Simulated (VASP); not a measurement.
# MnSi4C (F-43m) in VASP: relaxation of cell and atoms with PBE

Aim: the relaxation of cell and atoms of MnSi4C with PBE.

Everything below comes from runs of VASP 6.6.1. Logs are shortened: lines on timing, memory, paths and dates and some standing lists are left out, and cuts for length are marked.

**1. The cell of the first run**

The structure is cubic, space group F-43m (No. 216). Conventional cell: a = 7.273 Å, b = 7.273 Å, c = 7.273 Å, α = 90.00°, β = 90.00°, γ = 90.00°. Mn (site symmetry -43m) has 12 Si at 3.02 Å and 4 C at 3.15 Å within 4.0 Å. Within 3.4 Å of Si (site symmetry 3m) lie 6 Si at 2.57 Å and 3 C at 3.02 Å and 3 Mn at 3.02 Å. C (site symmetry -43m) has 12 Si at 3.02 Å and 4 Mn at 3.15 Å within 4.0 Å.

The cell was generated, and may not be a known phase.

**2. Relaxation of cell and atoms, PBE, collinear spin, ferromagnetic start**

File INCAR:

```
SYSTEM = MnSi4C
PREC = Accurate
ENCUT = 600
EDIFF = 1E-6
ISMEAR = 0
SIGMA = 0.1
LREAL = .False.
LASPH = .True.
NELM = 150
ALGO = Normal
ISIF = 3
LWAVE = .False.
LCHARG = .False.
ISPIN = 2
MAGMOM = 4 0 0 0 0 0
LORBIT = 11
LMAXMIX = 4
GGA = PE
IBRION = 2
NSW = 90
EDIFFG = -0.04
```

File KPOINTS:

```
regular mesh
0
Gamma
  4 4 4
  0 0 0
```

File POSCAR:

```
MnSi4C
1.0
    0.0000000000      3.6366808900      3.6366808900
    3.6366808900      0.0000000000      3.6366808900
    3.6366808900      3.6366808900      0.0000000000
Mn Si C
1 4 1
Direct
    0.7500000000      0.7500000000      0.7500000000
    0.8754939700      0.3748353400      0.3748353400
    0.3748353400      0.3748353400      0.3748353400
    0.3748353400      0.8754939700      0.3748353400
    0.3748353400      0.3748353400      0.8754939700
    0.0000000000      0.0000000000      0.0000000000
```

Potentials or basis: VASP PAW PBE potentials, release 64 (Mn_pv, Si, C).

On the command line:

```console
> cat potpaw_PBE.64/Mn_pv/POTCAR potpaw_PBE.64/Si/POTCAR potpaw_PBE.64/C/POTCAR > POTCAR
> mpirun -np 1 vasp_std > vasp.out
```

OUTCAR:

```text
SYSTEM = MnSi4C
   PREC = Accurate
   ENCUT = 600
   EDIFF = 1E-6
   ISMEAR = 0
   LREAL = .False.
   LASPH = .True.
   NELM = 150
   ISIF = 3
   ISPIN = 2
   LORBIT = 11
   GGA = PE
   IBRION = 2
   NSW = 90
   EDIFFG = -0.04

 ion  position               nearest neighbor table
   1  0.750  0.750  0.750-   4 3.02   2 3.02   5 3.02   5 3.02   2 3.02   4 3.02   3 3.02   3 3.02
                             3 3.02   5 3.02   4 3.02   2 3.02
   2  0.875  0.375  0.375-   3 2.57   4 2.57   5 2.57   4 2.57   5 2.57   3 2.57   1 3.02   1 3.02
                             1 3.02
   3  0.375  0.375  0.375-   2 2.57   4 2.57   5 2.57   2 2.57   4 2.57   5 2.57   1 3.02   1 3.02
                             1 3.02
   4  0.375  0.875  0.375-   2 2.57   3 2.57   5 2.57   2 2.57   5 2.57   3 2.57   1 3.02   1 3.02
                             1 3.02
   5  0.375  0.375  0.875-   2 2.57   3 2.57   4 2.57   4 2.57   2 2.57   3 2.57   1 3.02   1 3.02
                             1 3.02
   6  0.000  0.000  0.000-

  LATTYP: Found a face centered cubic cell.
 ALAT       =     7.2733617800

  Lattice vectors:

 A1 = (   0.0000000000,   3.6366808900,   3.6366808900)
 A2 = (   3.6366808900,   0.0000000000,   3.6366808900)
 A3 = (   3.6366808900,   3.6366808900,   0.0000000000)

Analysis of symmetry for initial positions (statically):
=====================================================================
 Subroutine PRICEL returns:
 Original cell was already a primitive cell.

 Routine SETGRP: Setting up the symmetry group for a
 face centered cubic supercell.

 Subroutine GETGRP returns: Found 24 space group operations
 (whereof 24 operations were pure point group operations)
 out of a pool of 48 trial point group operations.

The static configuration has the point symmetry T_d .

Analysis of symmetry for dynamics (positions and initial velocities):
=====================================================================
 Subroutine PRICEL returns:
 Original cell was already a primitive cell.

 Routine SETGRP: Setting up the symmetry group for a
 face centered cubic supercell.

 Subroutine GETGRP returns: Found 24 space group operations
 (whereof 24 operations were pure point group operations)
 out of a pool of 48 trial point group operations.

The dynamic configuration has the point symmetry T_d .

Analysis of structural, dynamic, and magnetic symmetry:
=====================================================================
 Subroutine PRICEL returns:
 Original cell was already a primitive cell.

 Routine SETGRP: Setting up the symmetry group for a
 face centered cubic supercell.

 Subroutine GETGRP returns: Found 24 space group operations
 (whereof 24 operations were pure point group operations)
 out of a pool of 48 trial point group operations.

The overall configuration has the point symmetry T_d .

 Subroutine INISYM returns: Found 24 space group operations
 (whereof 24 operations are pure point group operations),
 and found     1 'primitive' translations

----------------------------------------------------------------------------------------

                                     Primitive cell

  volume of cell :      96.1935

  direct lattice vectors                    reciprocal lattice vectors
     0.000000000  3.636680890  3.636680890    -0.137488005  0.137488005  0.137488005
     3.636680890  0.000000000  3.636680890     0.137488005 -0.137488005  0.137488005
     3.636680890  3.636680890  0.000000000     0.137488005  0.137488005 -0.137488005

  length of vectors
     5.143043437  5.143043437  5.143043437     0.238136210  0.238136210  0.238136210

  position of ions in fractional coordinates (direct lattice)
     0.750000000  0.750000000  0.750000000
     0.875493970  0.374835340  0.374835340
     0.374835340  0.374835340  0.374835340
     0.374835340  0.875493970  0.374835340
     0.374835340  0.374835340  0.875493970
     0.000000000  0.000000000  0.000000000

  ion indices of the primitive-cell ions
   primitive index   ion index
                 1           1
                 2           2
                 3           3
                 4           4
                 5           5
                 6           6

----------------------------------------------------------------------------------------

 KPOINTS: regular mesh

Automatic generation of k-mesh.
 Grid dimensions read from file:
 generate k-points for:    4    4    4

 Generating k-lattice:

  Cartesian coordinates                     Fractional coordinates (reciprocal lattice)
    -0.034372001  0.034372001  0.034372001     0.250000000  0.000000000  0.000000000
     0.034372001 -0.034372001  0.034372001     0.000000000  0.250000000  0.000000000
     0.034372001  0.034372001 -0.034372001     0.000000000  0.000000000  0.250000000

  Length of vectors
     0.059534052  0.059534052  0.059534052

  Shift w.r.t. Gamma in fractional coordinates (k-lattice)
     0.000000000  0.000000000  0.000000000

 Subroutine IBZKPT returns following result:
 ===========================================

 Found      8 irreducible k-points:

 Following reciprocal coordinates:
            Coordinates               Weight
  0.000000  0.000000  0.000000      1.000000
  0.250000  0.000000  0.000000      8.000000
  0.500000  0.000000  0.000000      4.000000
  0.250000  0.250000  0.000000      6.000000
  0.500000  0.250000  0.000000     24.000000
 -0.250000  0.250000  0.000000     12.000000
  0.500000  0.500000  0.000000      3.000000
 -0.250000  0.500000  0.250000      6.000000
   k-points           NKPTS =      8   k-points in BZ     NKDIM =      8   number of bands    NBANDS=     22
   number of dos      NEDOS =    301   number of ions     NIONS =      6
   total plane-waves  NPLWV =  74088
   dimension x,y,z NGX =    42 NGY =   42 NGZ =   42
   dimension x,y,z NGXF=    84 NGYF=   84 NGZF=   84
   ions per type =               1   4   1
   NGX,Y,Z   is equivalent  to a cutoff of  13.58, 13.58, 13.58 a.u.
   NGXF,Y,Z  is equivalent  to a cutoff of  27.15, 27.15, 27.15 a.u.
 SYSTEM =  MnSi4C
   PREC   = accura    normal or accurate (medium, high low for compatibility)
   ISTART =      0    job   : 0-new  1-cont  2-samecut
   ICHARG =      2    charge: 1-file 2-atom 10-const
   ISPIN  =      2    spin polarized calculation?
   LNONCOLLINEAR =      F non collinear calculations
   LSORBIT =      F    spin-orbit coupling
   LASPH  =      T    aspherical Exc in radial PAW
   ENCUT  =  600.0 eV  44.10 Ry    6.64 a.u.  10.27 10.27 10.27*2*pi/ulx,y,z
   NELM   =    150;   NELMIN=  2; NELMDL= -5     # of ELM steps
   EDIFF  = 0.1E-05   stopping-criterion for ELM
   LREAL  =      F    real-space projection
   EDIFFG = -.4E-01   stopping-criterion for IOM
   NSW    =     90    number of steps for IOM
   IBRION =      2    ionic relax: 0-MD 1-quasi-New 2-CG
   NFREE  =      1    steps in history (QN), initial steepest desc. (CG)
   ISIF   =      3    stress and relaxation
   ISYM   =      2    0-nonsym 1-usesym 2-fastsym
   POTIM  = 0.5000    time-step for ionic-motion
   TEBEG  =    0.0;   TEEND  =   0.0 temperature during run
   PSTRESS=    0.0 pullay stress
   NELECT =      33.0000    total number of electrons
   NUPDOWN=      -1.0000    fix difference up-down
   EMIN   =  10.00;   EMAX   =-10.00  energy-range for DOS
   EFERMI =   0.00;   METHOD = LEGACY
   ISMEAR =     0;   SIGMA  =   0.10  broadening in eV -4-tet -1-fermi 0-gaus
   EFERMI_NEDOS =   21; number of points for ismear=-14 and -15
   IALGO  =     38    algorithm
   IMIX   =      4    mixing-type and parameters
     AMIX     =   0.40;   BMIX     =  1.00
     AMIX_MAG =   1.60;   BMIX_MAG =  1.00
  volume/ion in A,a.u.               =      16.03       108.19
  Fermi-wavevector in a.u.,A,eV,Ry     =   1.146034  2.165691 17.869819  1.313395
  Thomas-Fermi vector in A             =   2.282720
   LORBIT       =     11    0 simple, 1 ext, 2 COOP (PROOUT), +10 PAW based schemes
   GGA     = PE    functional components
   LHFCALC =     F    Hartree Fock is set to
   AEXX    =    0.0000 exact exchange contribution
   IVDW    =     0    specifies the selected vdW correction
   LEPSILON=     F    determine dielectric tensor
   LRPA    =     F    only Hartree local field effects (RPA)
 conjugate gradient relaxation of ions
 spin polarized calculation
 Gauss-broadening in eV      SIGMA  =   0.10
  energy-cutoff  :      600.00
  volume of cell :       96.19
 maximum number of plane-waves:      3250
 NGX is ok and might be reduce to    42

--------------------------------------- Ionic step        1  -------------------------------------------

 number of electron      33.0000010 magnetization       2.7526293

 Free energy of the ion-electron system (eV)
  ---------------------------------------------------
  ext. energy  EPLUGINS =         0.00000000
  ---------------------------------------------------
  free energy    TOTEN  =       -32.07590972 eV

  energy without entropy =      -32.05345919  energy(sigma->0) =      -32.06468446

------------------------ aborting loop because EDIFF is reached ----------------------------------------

  FORCE on cell =-STRESS in cart. coord.  units (eV):
  Direction    XX          YY          ZZ          XY          YZ          ZX
  --------------------------------------------------------------------------------------
  -------------------------------------------------------------------------------------
  Total       -6.7040664     -6.7040664     -6.7040664     -0.0000000      0.0000000      0.0000000
  in kB     -111.6614615   -111.6614615   -111.6614615     -0.0000000      0.0000000      0.0000000
  external PRESSURE =    -111.6614615 kB  Pullay stress =       0.0000000 kB
[... 69 lines left out ...]
--------------------------------------- Ionic step        3  -------------------------------------------

 number of electron      33.0000001 magnetization      -0.0000056

 number of electron      33.0000001 magnetization       0.0006347

 E-fermi :  11.5079     XC(G=0): -12.1250

 val. band max:       11.3295791800   @ k =   0.5000   0.0000   0.0000
 cond. band min:      11.5844386862   @ k =   0.5000   0.2500   0.0000
 fundamental gap:      0.2548595063
 Fermi energy:        11.5079302002

 spin component 1

 k-point     1 :       0.0000    0.0000    0.0000
  band No.  band energies     occupation
      1     -36.6618      1.00000
      2     -36.6618      1.00000
      3     -36.6618      1.00000
      4      -4.7201      1.00000
      5       2.0413      1.00000
      6       3.3078      1.00000
[... 173 lines left out ...]
      5      -1.6599      1.00000
      6      -0.2915      1.00000
[... 14 lines left out ...]
     21      14.1366      0.00000
     22      14.4759      0.00000
 Fermi energy:        11.5079302002

 spin component 2

 k-point     1 :       0.0000    0.0000    0.0000
  band No.  band energies     occupation
      1     -36.6610      1.00000
      2     -36.6610      1.00000
      3     -36.6610      1.00000
      4      -4.7201      1.00000
      5       2.0412      1.00000
      6       3.3077      1.00000
[... 390 lines left out ...]
  energy  without entropy=      -31.8161591209  energy(sigma->0) =      -31.82371522

--------------------------------------- Ionic step        8  -------------------------------------------

 number of electron      32.9999994 magnetization       0.0002459

 Free energy of the ion-electron system (eV)
  ---------------------------------------------------
  ext. energy  EPLUGINS =         0.00000000
  ---------------------------------------------------
  free energy    TOTEN  =       -31.83237279 eV

  energy without entropy =      -31.81716302  energy(sigma->0) =      -31.82476791

 E-fermi :   9.8841     XC(G=0): -11.5963

 val. band max:        9.7363968800   @ k =   0.5000   0.0000   0.0000
 cond. band min:       9.9246130176   @ k =  -0.2500   0.2500   0.0000
 fundamental gap:      0.1882161376
 Fermi energy:         9.8840816075

 spin component 1

 k-point     1 :       0.0000    0.0000    0.0000
  band No.  band energies     occupation
      1     -38.1617      1.00000
      2     -38.1617      1.00000
      3     -38.1617      1.00000
      4      -5.2303      1.00000
      5       0.9985      1.00000
      6       2.0225      1.00000
[... 173 lines left out ...]
      5      -2.4183      1.00000
      6      -1.1443      1.00000
[... 14 lines left out ...]
     21      12.2258      0.00000
     22      12.5805      0.00000
 Fermi energy:         9.8840816075

 spin component 2

 k-point     1 :       0.0000    0.0000    0.0000
  band No.  band energies     occupation
      1     -38.1615      1.00000
      2     -38.1615      1.00000
      3     -38.1615      1.00000
      4      -5.2303      1.00000
      5       0.9985      1.00000
      6       2.0225      1.00000
[... 222 lines left out ...]
  FREE ENERGIE OF THE ION-ELECTRON SYSTEM (eV)
  ---------------------------------------------------
  free  energy   TOTEN  =       -31.8323727859 eV

  energy  without entropy=      -31.8171630241  energy(sigma->0) =      -31.82476791

 reached required accuracy - stopping structural energy minimisation

 total charge

# of ion       s       p       d       tot
------------------------------------------
    1        0.199   6.168   5.186  11.554
    2        0.786   0.841   0.000   1.627
    3        0.786   0.841   0.000   1.627
    4        0.786   0.841   0.000   1.627
    5        0.786   0.841   0.000   1.627
    6        1.034   1.023   0.000   2.058
--------------------------------------------------
tot          4.379  10.556   5.186  20.121

 magnetization (x)

# of ion       s       p       d       tot
------------------------------------------
    1        0.000   0.000   0.000   0.000
    2        0.000  -0.000   0.000  -0.000
    3        0.000  -0.000   0.000  -0.000
    4        0.000  -0.000   0.000  -0.000
    5        0.000  -0.000   0.000  -0.000
    6        0.000  -0.000   0.000  -0.000
--------------------------------------------------
tot          0.000  -0.000   0.000   0.000
```

Run time: 4.7 min. Hardware: 1 thread of Intel Xeon 6975P-C (Granite Rapids), shared host; peak memory 0.33 GiB.

What came out:

- Free energy: -31.8324 eV
- Relaxed volume: 12.83 Å³/atom
- Relaxed cell: a = 4.774 Å, b = 4.774 Å, c = 4.774 Å, α = 60.00°, β = 60.00°, γ = 60.00°
- Space group after relaxing (to 0.1 Å): F-43m (No. 216)
- Ionic steps: 8
- Pressure after relaxing: -0.4 GPa
- Largest force after relaxing: 0.004 eV/Å
- Net moment: 0.00 μB per cell
- Valence electrons inside the program's atomic spheres: Mn 11.55; Si 1.63; C 2.06

Forces on the atoms (eV/Å):
```
Mn   0.000  0.000  0.000
Si   0.002 -0.002 -0.002
Si   0.002  0.002  0.002
Si  -0.002  0.002 -0.002
Si  -0.002 -0.002  0.002
C    0.000  0.000  0.000
```

The path:
```
step  energy change (eV)  largest force (eV/Å)  pressure (GPa)  volume (Å³)
   1              0.0000                0.0411          -11.17        96.19
   2              0.3474                0.0933           -6.55        81.46
   3              0.6687                0.1519           18.26        68.44
   4              0.2465                0.1266           -1.20        77.40
   5              0.2440                0.1312            0.17        76.61
   6              0.2443                0.1292           -0.45        76.97
   7              0.2446                0.1606           -0.45        76.93
   8              0.2435                0.0040           -0.44        76.96
```

Final structure:
```
Mn Si C
1.0
     0.00000    3.37600    3.37600
     3.37600    0.00000    3.37600
     3.37600    3.37600    0.00000
Mn Si C
1 4 1
Cartesian
  5.0640 5.0640 5.0640
  2.5277 4.2243 4.2243
  2.5277 2.5277 2.5277
  4.2243 2.5277 4.2243
  4.2243 4.2243 2.5277
  0.0000 0.0000 0.0000
```

Caveat: the k points lie up to 0.40 Å⁻¹ apart in the final cell; the volume moved by over 15 % at a fixed basis, so the end points are rough; the moments typed at the start vanished in this run.
